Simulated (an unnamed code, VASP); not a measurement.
**Two plane-wave programs on Pd3PtSe4**

INCAR

```
PREC = Accurate ; ENCUT = 500
EDIFF = 1E-7 ; ISMEAR = 0
SIGMA = 0.15 ; LREAL = F
LASPH = T ; NELM = 120
ALGO = Normal ; ISIF = 3
LWAVE = F ; LCHARG = F
GGA = PE ; IBRION = 2
NSW = 36 ; EDIFFG = -0.08
GGA_COMPAT = F ; NELMIN = 4
KPAR = 2
```

KPOINTS

```
Automatic mesh
0
Gamma
  2 2 2
```

POSCAR

```
Pd3PtSe4
1.0
    0.0000000000      4.5463439800      4.5463439800
    4.5463439800      0.0000000000      4.5463439800
    4.5463439800      4.5463439800      0.0000000000
Pd Pt Se
3 1 4
Direct
    0.7500000000      0.7500000000      0.7500000000
    0.0000000000      0.0000000000      0.0000000000
    0.5000000000      0.5000000000      0.5000000000
    0.2500000000      0.2500000000      0.2500000000
    0.8808485700      0.8808485700      0.8808485700
    0.8808485700      0.8808485700      0.3574542900
    0.8808485700      0.3574542900      0.8808485700
    0.3574542900      0.8808485700      0.8808485700
```

Input for the unnamed code:

```yaml
crystal:
  lattice:
    - [0.0, 4.54634398, 4.54634398]
    - [4.54634398, 0.0, 4.54634398]
    - [4.54634398, 4.54634398, 0.0]
  atoms:
    - { symbol: Pd, position: [0.75, 0.75, 0.75] }
    - { symbol: Pd, position: [0.0, 0.0, 0.0] }
    - { symbol: Pd, position: [0.5, 0.5, 0.5] }
    - { symbol: Pt, position: [0.25, 0.25, 0.25] }
    - { symbol: Se, position: [0.88084857, 0.88084857, 0.88084857] }
    - { symbol: Se, position: [0.88084857, 0.88084857, 0.35745429] }
    - { symbol: Se, position: [0.88084857, 0.35745429, 0.88084857] }
    - { symbol: Se, position: [0.35745429, 0.88084857, 0.88084857] }
basis:
  ecutwfc: 420
kpoints:
  mp_grid: { grid: [2, 2, 2] }
hamiltonian:
  xc: pbe
scf:
  occupations: { method: gaussian, width: 0.15 }
  lower_state_search: "off"
output:
  forces: true
  stress: true
  eigenvalues: true
relax:
  adjacent_minimum: "off"
  f_tol: 0.08
  max_steps: 16
  cell: { stress_tol: 0.8 }
```

Alike in both runs: task relaxation of cell and atoms; functional PBE; k mesh 2 × 2 × 2; occupations gaussian, width 0.15 eV; no spin polarisation.

|  | VASP | unnamed code |
| --- | --- | --- |
| version | VASP 6.6.1 | unnamed code |
| potentials or method | VASP PAW PBE potentials, release 64 (Pd, Pt, Se) | scalar-relativistic, plane waves, PAW |
| plane-wave cutoff (eV) | 500 | 420 |
| valence electrons in the cell | 64 | 136 |

VASP gave:

| Quantity | Value |
| --- | --- |
| gap on the k mesh at the Fermi level, each at its own relaxed structure (eV) | 0.05 |
| relaxed volume (Å³/atom) | 39.83 |
| relaxed length of the cell vector where the two differ most in proportion (Å) | 7.666 |

Problem. Which values does the unnamed code return?

Solution. gap on the k mesh at the Fermi level, each at its own relaxed structure (eV): 0.05; relaxed volume (Å³/atom): 40.28; relaxed length of the cell vector where the two differ most in proportion (Å): 7.696.

VASP's potentials hold 64 valence electrons a cell and the unnamed code's 136, so a difference there can come from the potentials and not from the codes.

The k mesh is coarse, so the values compare programs but aren't converged. Neither program's run includes spin-orbit coupling. Noted on VASP's run: the volume moved by over 15 %.

How long it took:

- unnamed code: 22 s of wall time on 1 thread of an AMD EPYC 9R45 (Zen 5), started by `dft run input.yaml --threads 1 --pin off --max-ram 2560MiB --backend cpu --events-out ev --progress --plain --runs-dir out`.

Each run was timed once on a shared host, so it is rough. The unnamed code's time covers its whole relaxation, of 10 steps. The unnamed code was a development build. These times show the scale of the cost.
